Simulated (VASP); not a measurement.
# TiGe (F-43m) in VASP: a series of runs, part 2 of 2

VASP 6.6.1. The steps go on from the part before.

**3. Single point, PBE**

This run uses another cell than the first one, of 21.29 Å³/atom.

INCAR

```
  ALGO = Normal
  EDIFF = 1E-6
  ENCUT = 500
  GGA = PE
  GGA_COMPAT = False
  ISIF = 2
  ISMEAR = 0
  LASPH = True
  LCHARG = False
  LREAL = False
  LWAVE = False
  NBANDS = 20
  NELM = 120
  PREC = Accurate
  SIGMA = 0.01
```

KPOINTS

```
k-points
0
Gamma
  10 10 10
```

POSCAR

```
TiGe
1.0
    0.0000000000      2.7716706225      2.7716706225
    2.7716706225      0.0000000000      2.7716706225
    2.7716706225      2.7716706225      0.0000000000
Ti Ge
1 1
Direct
    0.0000000000      0.0000000000      0.0000000000
    0.2500000000      0.2500000000      0.2500000000
```

Potentials or basis: VASP PAW PBE potentials, release 64 (Ti_sv, Ge_d).

The run is started by

```bash
$ cat potpaw_PBE.64/Ti_sv/POTCAR potpaw_PBE.64/Ge_d/POTCAR > POTCAR
$ mpirun -np 1 vasp_std > vasp.out
```

Wall time 63 s (1 thread of Intel Xeon (Emerald Rapids), shared host); peak memory 0.19 GiB.

It converged, with:

```
Free energy            : -11.2439 eV
Pressure               : 13.0 GPa
Band gap on the k mesh : zero (filled and empty bands touch)
```

Levels at points of the mesh, in eV from the Fermi level:
```
           k point  band 9  band 10  band 11  band 12  band 13  band 14  band 15  band 16  band 17  band 18
(0.00, 0.00, 0.00)  -23.12    -9.27    -1.22    -1.22    -1.22     1.16     1.16     5.70     7.16     7.16
(0.50, 0.00, 0.00)  -23.12    -7.68    -3.02    -0.91    -0.91     1.41     1.41     1.70     4.80     4.80
(0.50, 0.50, 0.00)  -23.12    -7.12    -3.13    -0.01     0.00     0.00     1.62     2.08     2.27     2.27
```

Caveat: the cell stands under pressure.

**4. Single point, PBE**

This run uses another cell than the first one, of 24.21 Å³/atom.

INCAR

```
SYSTEM = TiGe
ALGO = Normal
EDIFF = 1E-6
ENCUT = 500
GGA = PE
GGA_COMPAT = .False.
ISIF = 2
ISMEAR = 0
LASPH = .True.
LCHARG = .True.
LELF = .True.
LREAL = .False.
LVHAR = .True.
LWAVE = .False.
NBANDS = 20
NELM = 120
PREC = Accurate
SIGMA = 0.01
```

KPOINTS

```
k-points
0
Gamma
  10 10 10
  0 0 0
```

POSCAR

```
TiGe
1.0
    0.0000000000      2.8928761214      2.8928761214
    2.8928761214      0.0000000000      2.8928761214
    2.8928761214      2.8928761214      0.0000000000
Ti Ge
1 1
Direct
    0.0000000000      0.0000000000      0.0000000000
    0.2500000000      0.2500000000      0.2500000000
```

The run is started by

```bash
$ cat potpaw_PBE.64/Ti_sv/POTCAR potpaw_PBE.64/Ge_d/POTCAR > POTCAR
$ mpirun -np 1 vasp_std > vasp.out
```

Wall time 58 s (1 thread of Intel Xeon 8481C, shared host); peak memory 0.2 GiB.

The run converged. Its results:

```
Free energy            : -11.5016 eV
Pressure               : 2.0 GPa
Band gap on the k mesh : 0.20 eV
```

Levels at points of the mesh, in eV from the valence-band top:
| k point | band 11 | band 12 | band 13 | band 14 | band 15 | band 16 |
| --- | --- | --- | --- | --- | --- | --- |
| (0.00, 0.00, 0.00) | -0.98 | -0.98 | -0.98 | 1.11 | 1.11 | 5.02 |
| (0.50, 0.00, 0.00) | -2.63 | -0.71 | -0.71 | 1.30 | 1.30 | 1.51 |
| (0.50, 0.50, 0.00) | -2.68 | 0.00 | 0.00 | 0.20 | 1.49 | 1.78 |

**5. Single point, PBE**

This run uses another cell than the first one, of 23.24 Å³/atom.

INCAR

```
  ALGO = Normal
  EDIFF = 1E-6
  ENCUT = 500
  GGA = PE
  GGA_COMPAT = F
  ISIF = 2
  ISMEAR = 0
  LASPH = T
  LCHARG = F
  LREAL = F
  LWAVE = F
  NBANDS = 20
  NELM = 120
  PREC = Accurate
  SIGMA = 0.01
```

KPOINTS

```
k-points
0
Gamma
  10 10 10
```

POSCAR

```
TiGe
1.0
    0.0000000000      2.8536056578      2.8536056578
    2.8536056578      0.0000000000      2.8536056578
    2.8536056578      2.8536056578      0.0000000000
Ti Ge
1 1
Direct
    0.0000000000      0.0000000000      0.0000000000
    0.2500000000      0.2500000000      0.2500000000
```

Potentials or basis: VASP PAW PBE potentials, release 64 (Ti_sv, Ge_d).

The run is started by

```bash
$ cat potpaw_PBE.64/Ti_sv/POTCAR potpaw_PBE.64/Ge_d/POTCAR > POTCAR
$ mpirun -np 1 vasp_std > vasp.out
```

OUTCAR:

```text
EDIFF = 1E-6
   ENCUT = 500
   GGA = PE
   ISIF = 2
   ISMEAR = 0
   LASPH = T
   LREAL = F
   NELM = 120
   PREC = Accurate

 ion  position               nearest neighbor table
   1  0.000  0.000  0.000-   2 2.47   2 2.47   2 2.47   2 2.47
   2  0.250  0.250  0.250-   1 2.47   1 2.47   1 2.47   1 2.47

  LATTYP: Found a face centered cubic cell.
 ALAT       =     5.7072113156

  Lattice vectors:

 A1 = (   0.0000000000,   2.8536056578,   2.8536056578)
 A2 = (   2.8536056578,   0.0000000000,   2.8536056578)
 A3 = (   2.8536056578,   2.8536056578,   0.0000000000)
[... 188 lines left out ...]
      4     -28.9458      2.00000
      5     -18.7618      2.00000
      6     -18.7618      2.00000
[... 541 lines left out ...]
     19      10.8769      0.00000
     20      12.1520      0.00000

 [... further k-points ...]
[... 5 lines left out ...]
  --------------------------------------------------------------------------------------
  -------------------------------------------------------------------------------------
  Total        1.4748602      1.4748602      1.4748602      0.0000000     -0.0000000      0.0000000
  in kB       50.8451537     50.8451537     50.8451537      0.0000000     -0.0000000      0.0000000
  external PRESSURE =      50.8451537 kB  Pullay stress =       0.0000000 kB

 VOLUME and BASIS-vectors are now :
 -----------------------------------------------------------------------------
  energy-cutoff  :      500.00
  volume of cell :       46.47
      direct lattice vectors                 reciprocal lattice vectors
     0.000000000  2.853605658  2.853605658    -0.175216922  0.175216922  0.175216922
     2.853605658  0.000000000  2.853605658     0.175216922 -0.175216922  0.175216922
     2.853605658  2.853605658  0.000000000     0.175216922  0.175216922 -0.175216922

 POSITION                                       TOTAL-FORCE (eV/Angst)
 -----------------------------------------------------------------------------------
      0.00000      0.00000      0.00000         0.000000      0.000000      0.000000
      1.42680      1.42680      1.42680        -0.000000     -0.000000     -0.000000
 -----------------------------------------------------------------------------------
    total drift:                               -0.000001     -0.000001     -0.000001

  FREE ENERGIE OF THE ION-ELECTRON SYSTEM (eV)
  ---------------------------------------------------
  free  energy   TOTEN  =       -11.4588366840 eV

  energy  without entropy=      -11.4588366840  energy(sigma->0) =      -11.45883668
```

OSZICAR:

```text
N       E                     dE             d eps       ncg     rms          rms(c)
DAV:   1     0.229683684913E+03    0.22968E+03   -0.13158E+04  2040   0.275E+03
DAV:   2     0.156159144301E+02   -0.21407E+03   -0.20871E+03  1896   0.583E+02
DAV:   3    -0.123242283985E+02   -0.27940E+02   -0.27479E+02  2088   0.148E+02
DAV:   4    -0.140490705557E+02   -0.17248E+01   -0.17204E+01  2816   0.351E+01
DAV:   5    -0.140846305622E+02   -0.35560E-01   -0.35556E-01  2180   0.449E+00    0.105E+01
DAV:   6    -0.119168312893E+02    0.21678E+01   -0.13907E+01  2056   0.359E+01    0.630E+00
DAV:   7    -0.114953873874E+02    0.42144E+00   -0.51469E+00  2024   0.196E+01    0.268E+00
DAV:   8    -0.114751204095E+02    0.20267E-01   -0.50240E-01  2052   0.653E+00    0.131E+00
DAV:   9    -0.114605171206E+02    0.14603E-01   -0.81157E-02  2268   0.275E+00    0.421E-01
DAV:  10    -0.114591184933E+02    0.13986E-02   -0.17082E-02  2368   0.116E+00    0.121E-01
DAV:  11    -0.114588534262E+02    0.26507E-03   -0.22791E-03  2112   0.481E-01    0.653E-02
DAV:  12    -0.114588474107E+02    0.60155E-05   -0.73557E-05  2400   0.701E-02    0.419E-02
DAV:  13    -0.114588361968E+02    0.11214E-04   -0.43310E-05  2612   0.625E-02    0.500E-03
DAV:  14    -0.114588366840E+02   -0.48720E-06   -0.17379E-06  1648   0.126E-02
   1 F= -.11458837E+02 E0= -.11458837E+02  d E =-.392468E-25
```

stdout:

```text
POSCAR found type information on POSCAR TiGe
 POSCAR found :  2 types and       2 ions
 scaLAPACK will be used
 LDA part: xc-table for (Slater+PW92), standard interpolation
 POSCAR, INCAR and KPOINTS ok, starting setup
 FFT: planning ... GRIDC
 FFT: planning ... GRID_SOFT
 FFT: planning ... GRID
 WAVECAR not read
 entering main loop
```

It took 43 s on 1 thread of Intel Xeon 8481C, shared host; peak memory 0.19 GiB.

What came out:

- Free energy: -11.4588 eV
- Pressure: 5.1 GPa
- Band gap on the k mesh: 0.14 eV

Caveat: the cell stands under pressure. A k mesh can miss the band edges.

**6. Summary**

| cell | gap on the mesh (eV) | pressure (GPa) |
| --- | --- | --- |
| a = 4.134 Å, angles 60.0°, 2 atoms | 0.25 | 0.1 |
| a = 3.920 Å, angles 60.0°, 2 atoms | none | 13.0 |
| a = 4.091 Å, angles 60.0°, 2 atoms | 0.20 | 2.0 |
| a = 4.036 Å, angles 60.0°, 2 atoms | 0.14 | 5.1 |

Alike in all rows: task single point; level PBE; potentials or basis VASP PAW PBE potentials, release 64 (Ti_sv, Ge_d); no spin polarisation; k mesh 10 × 10 × 10; cutoff (eV) 500; smearing gaussian 0.01 eV.

Caveats: the cell stands under pressure (at least some runs).

Absolute energies hang on the potentials; compare differences alone.
